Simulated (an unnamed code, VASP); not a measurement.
# V: VASP beside the unnamed code

```
V
1.0
     0.00000    2.73348    2.73348
     2.73348    0.00000    2.73348
     2.73348    2.73348    0.00000
V
2
Direct
  0.00000 0.00000 0.00000
  0.25000 0.25000 0.25000
```

Alike in both runs: task electric field gradients; functional PBE; k mesh 10 × 10 × 10; occupations fermi-dirac, width 0.08 eV; non-collinear spin, spin-orbit coupling.

|  | VASP | unnamed code |
| --- | --- | --- |
| version | VASP 6.6.1 | unnamed code |
| potentials or method | VASP PAW PBE potentials, release 64 (V_sv) | PAW with the unnamed code's default frozen-core files, fully relativistic files with spin-orbit coupling |
| plane-wave cutoff (eV) | 400 | 420 |
| valence electrons in the cell | 26 | 26 |

|  | VASP | unnamed code | unnamed code less VASP |
| --- | --- | --- | --- |
| pressure (GPa) | -0.8 | 0.0 | +0.77 |
| net moment per atom (μB) | 1.87 | 1.87 | -0.003 |

The unnamed code's warnings: stress scf threshold loose.
